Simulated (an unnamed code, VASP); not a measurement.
Two plane-wave programs on GdO

File POSCAR:

```
GdO
1.0
    3.1132995800      0.0000000000      0.0000000000
   -1.5566497900      2.6961965200      0.0000000000
    0.0000000000      0.0000000000      3.0384261400
Gd O
1 1
Direct
    0.0000000000      0.0000000000      0.0000000000
    0.6666666667      0.3333333333      0.5000000000
```

File INCAR.step1:

```
SYSTEM = GdO
  PREC = Accurate
  ENCUT = 520
  EDIFF = 1E-5
  ISMEAR = -1
  SIGMA = 0.05
  LREAL = .False.
  LASPH = .True.
  NELM = 150
  ALGO = Normal
  ISIF = 2
  LWAVE = .True.
  LCHARG = .False.
  ISPIN = 2
  MAGMOM = 7 0
  LORBIT = 11
  LMAXMIX = 6
  NBANDS = 23
  GGA = PE
  KPAR = 2
```

INCAR.step2

```
SYSTEM = GdO
  PREC = Accurate
  ENCUT = 520
  EDIFF = 1E-7
  ISMEAR = -1
  SIGMA = 0.05
  LREAL = .False.
  LASPH = .True.
  NELM = 150
  ALGO = Normal
  ISIF = 2
  LWAVE = .False.
  LCHARG = .False.
  ISPIN = 2
  MAGMOM = 7 0
  LORBIT = 11
  LMAXMIX = 6
  GGA = PE
  LHFCALC = .True.
  AEXX = 0.25
  HFSCREEN = 0.3
  PRECFOCK = Normal
  NBANDS = 23
  ISTART = 1
  KPAR = 2
```

File KPOINTS:

```
Automatic mesh
0
Gamma
  5 5 5
  0 0 0
```

The input input:

```
crystal:
  lattice:
    - [3.11329958, 0.0, 0.0]
    - [-1.55664979, 2.69619652, 0.0]
    - [0.0, 0.0, 3.03842614]
  atoms:
    - { symbol: Gd, position: [0.0, 0.0, 0.0], spin: 7.0 }
    - { symbol: O, position: [0.6666666667, 0.3333333333, 0.5] }
hamiltonian:
  xc: { exchange: pbe, correlation: pbe, exx: { coeff: 0.25, omega: 0.3 } }
  pseudopotentials: { kind: paw }
magnetization:
  spin_polarized: true
kpoints:
  mp_grid: { grid: [5, 5, 5] }
  band_path:
    path:
      - [[0.0, 0.0, 0.0], [0.5, 0.0, 0.0], [0.3333333333, 0.3333333333, 0.0], [0.0, 0.0, 0.0], [0.0, 0.0, 0.5], [0.5, 0.0, 0.5], [0.3333333333, 0.3333333333, 0.5], [0.0, 0.0, 0.5]]
      - [[0.5, 0.0, 0.5], [0.5, 0.0, 0.0]]
      - [[0.3333333333, 0.3333333333, 0.0], [0.3333333333, 0.3333333333, 0.5]]
    npoints: 4
scf:
  occupations: { method: fermi_dirac, width: 0.05 }
  n_extra_bands: 6
output:
  forces: true
  stress: true
  eigenvalues: true
  fatbands: false
```

Alike in both runs: functional PBE-based screened hybrid with 25 % exact exchange with a share of 0.25 of exact exchange and HFSCREEN = 0.3; k mesh 5 × 5 × 5; occupations fermi-dirac, width 0.05 eV; collinear spin.

```csv
,VASP,unnamed code
version,VASP 6.6.1,unnamed code
potentials or method,"VASP PAW PBE potentials, release 64 (Gd, O)",unnamed-code PAW
plane-wave cutoff (eV),520,420
valence electrons in the cell,24,24
task,single point,band structure
```

The unnamed code gave:

- gap on the k mesh at the Fermi level (eV): none
- net moment per atom (μB): 3.89
- size of the moment on the site where the two differ most (μB): 7.12

Question: Which values does VASP return?

Answer: gap on the k mesh at the Fermi level (eV): none; net moment per atom (μB): 3.89; size of the moment on the site where the two differ most (μB): 7.21.

VASP's potentials were made for PBE, not for PBE-based screened hybrid with 25 % exact exchange. Site moments also hang on the region over which each program counts them. A gap of «none» marks a metal or a gap that the smearing closes. With one functional, cell and mesh, what is left measures potentials, basis and numerics.

The k mesh is coarse, so the values compare programs but aren't converged. Neither program's run includes spin-orbit coupling. Noted on the unnamed code's run: the magnetic or orbital state may not be the lowest.

Time and hardware:

|  | VASP | unnamed code |
| --- | --- | --- |
| wall time | not given | 44 s |
| run on | 2 cores (one MPI rank each) | 2 threads |
| processor | Intel Xeon Platinum 8259CL (Skylake/Cascade Lake) | AMD EPYC 7R13 (Zen 3) |
| GPUs | none | 1 NVIDIA H100 GPU |
| launch command | `mpirun -np 2 vasp_std > vasp.out` | not recorded |

Each run was timed once on a host shared with other jobs, which can slow it. A time includes anything else that the run computed. The unnamed code was a development build. These times show the scale of the cost.
